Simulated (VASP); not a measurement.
A run of VASP 6.6.1 is set up as follows.

INCAR

```
  ALGO = Normal
  DIPOL = 0.5 0.5 0.500
  EDIFF = 1E-6
  ENCUT = 520
  GGA = PE
  IDIPOL = 3
  ISIF = 2
  ISMEAR = 0
  LASPH = True
  LCHARG = False
  LDIPOL = True
  LREAL = False
  LWAVE = False
  NBANDS = 48
  NELM = 100
  PREC = Accurate
  SIGMA = 0.1
```

KPOINTS

```
k-points
0
Gamma
  16 16 1
```

Contents of POSCAR:

```
Au
1.0
    2.8835814537      0.0000000000      0.0000000000
    1.4417907268      2.4972547928      0.0000000000
    0.0000000000      0.0000000000     29.1266063865
Au
7
Direct
    0.0000000000      0.0000000000      0.2450517104
    0.3333333333      0.3333333333      0.3311696907
    0.6666666667      0.6666666667      0.4155241161
    0.0000000000      0.0000000000      0.5000000007
    0.3333333333      0.3333333333      0.5844758848
    0.6666666667      0.6666666667      0.6688303100
    0.0000000000      0.0000000000      0.7549482873
```

Potentials or basis: VASP PAW PBE potentials, release 64 (Au).

Launch:

```sh
$ cat potpaw_PBE.64/Au/POTCAR > POTCAR
$ mpirun -np 1 vasp_std > vasp.out
```

Problem. What does it give for the largest force?

Solution. 0.006 eV/Å.

Problem. What does it give for the band gap on the k mesh?

Solution. Zero (an odd number of electrons rules out a gap without spin polarisation).

Forces on the atoms (eV/Å):
```
Au   0.000  0.000  0.006
Au   0.000  0.000 -0.001
Au   0.000  0.000  0.006
Au   0.000  0.000  0.000
Au   0.000  0.000 -0.006
Au   0.000  0.000  0.001
Au   0.000  0.000 -0.006
```

Caveat: spin-orbit coupling is left out, which moves the levels of the heavy elements.

Time and hardware: the PBE single point behind this (7 atoms in its input) took 3.9 min on one MPI rank of Intel Xeon 6975P-C (Granite Rapids). The host was shared with other jobs.
